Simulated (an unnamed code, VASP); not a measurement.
## Ti in VASP and in the unnamed code

```xyz
1
Lattice="0.0000 2.0777 1.7804 2.0777 0.0000 1.7804 2.0777 2.0777 0.0000" Properties=species:S:1:pos:R:3 pbc="T T T"
Ti    0.0000    0.0000    0.0000
```

Alike in both runs: task single point; functional LDA; k mesh 22 × 22 × 22; occupations gaussian, width 0.15 eV; no spin polarisation.

|  | VASP | unnamed code |
| --- | --- | --- |
| version | VASP 6.6.1 | unnamed code |
| potentials or method | VASP PAW LDA potentials, release 64 (Ti_sv), cutoff 520 eV | scalar-relativistic, plane waves, PAW |
| valence electrons in the cell | 12 | 12 |

VASP gave:

| Quantity | Value |
| --- | --- |
| gap on the k mesh at the Fermi level (eV) | none |
| pressure (GPa) | 4.8 |
| traceless stress, the component that is largest in VASP (GPa) | 1.66 |

Task: What did the unnamed code give for the same quantities?

Result: gap on the k mesh at the Fermi level (eV): none; pressure (GPa): 5.0; traceless stress, the component that is largest in VASP (GPa): 1.64.

LDA's correlation is that of Perdew and Zunger in VASP and of Perdew and Wang (1992) in the unnamed code. A gap of «none» marks a metal or a gap that the smearing closes.

Cost of the runs:

|  | VASP | unnamed code |
| --- | --- | --- |
| wall time | not given | 3.5 s |
| run on | 1 core | 1 thread |
| processor | Intel Xeon Platinum 8488C (Sapphire Rapids) | AMD EPYC 9R45 (Zen 5) |
| launch command | `mpirun -np 1 vasp_std > vasp.out` | `dft run input.yaml --threads 1 --pin off --max-ram 2048MiB --backend cpu --events-out ev --progress --plain --runs-dir out` |

Each time is that of a single run on a host shared with other jobs, which can slow it. A run may also have computed things that aren't shown. The unnamed code was a development build. These times show the scale of the cost.
